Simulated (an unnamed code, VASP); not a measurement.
Two plane-wave programs on Cu

File INCAR:

```
ALGO = Fast
EDIFF = 1E-6
ENCUT = 520
GGA = PE
ISIF = 2
ISMEAR = 0
LASPH = True
LCHARG = True
LELF = True
LREAL = False
LVHAR = True
LWAVE = False
NBANDS = 18
NELM = 80
PREC = Accurate
SIGMA = 0.15
```

The input KPOINTS:

```
k-points
0
Gamma
  20 20 12
```

The input POSCAR:

```
Cu
1.0
   -1.4732621048      1.4732621048      1.3819816208
    1.4732621048     -1.4732621048      1.3819816208
    2.9465242096      2.9465242096      0.0000000000
Cu
2
Direct
    0.0703861242     -0.0703861242      0.0000000000
    0.4296138758      0.5703861242      0.5000000000
```

Input for the unnamed code:

```yaml
crystal:
  lattice:
    - [-1.4732621048, 1.4732621048, 1.3819816208]
    - [1.4732621048, -1.4732621048, 1.3819816208]
    - [2.9465242096, 2.9465242096, 0.0]
  atoms:
    - { symbol: Cu, position: [0.0703861242, -0.0703861242, 0.0] }
    - { symbol: Cu, position: [0.4296138758, 0.5703861242, 0.5] }
basis:
  ecutwfc: 520.0
kpoints:
  mp_grid: { grid: [20, 20, 12] }
hamiltonian:
  xc: pbe
  pseudopotentials: { kind: paw, paw: { folder: soft_1 } }
scf:
  occupations: { method: gaussian, width: 0.15 }
output:
  forces: true
  stress: true
  eigenvalues: true
  write_density: true
  write_potential: true
  elf: true
  volumetric_format: npy
```

Change from the starting cell: mode 1 frozen in at -0.293 Å and mode 5 at +0.000 Å (largest displacements).

Alike in both runs: task single point; functional PBE; k mesh 20 × 20 × 12; occupations gaussian, width 0.15 eV; no spin polarisation.

|  | VASP | unnamed code |
| --- | --- | --- |
| version | VASP 6.6.1 | unnamed code |
| potentials or method | VASP PAW PBE potentials, release 64 (Cu) | scalar-relativistic, plane waves, PAW |
| plane-wave cutoff (eV) | 520 | 520 |
| valence electrons in the cell | 22 | 38 |

```tsv
	VASP	unnamed code	unnamed code less VASP
gap on the k mesh at the Fermi level (eV)	none	none	-
pressure (GPa)	1.8	0.4	-1.35
traceless stress, the component that is largest in VASP (GPa)	-3.68	-3.68	+0.001
rms of the force components (eV/Å)	0.057	0.056	-0.0009
```

Atom by atom the forces differ by 0.001 eV/Å (rms over components). A gap of «none» marks a metal or a gap that the smearing closes. With one functional, cell and mesh, what is left measures potentials, basis and numerics. VASP's potentials hold 22 valence electrons a cell and the unnamed code's 38, so a difference there can come from the potentials and not from the codes.

How long it took:

- unnamed code: 40 s of wall time on 2 threads of an Arm Neoverse N1, started by `dft run input.yaml --threads 2 --pin off --max-ram 4096MiB --backend cpu --events-out ev --progress --plain --runs-dir out`.

Each run was timed once on a host shared with other jobs, which can slow it. A time includes anything else that the run computed. The unnamed code was a development build. These times show the scale of the cost.
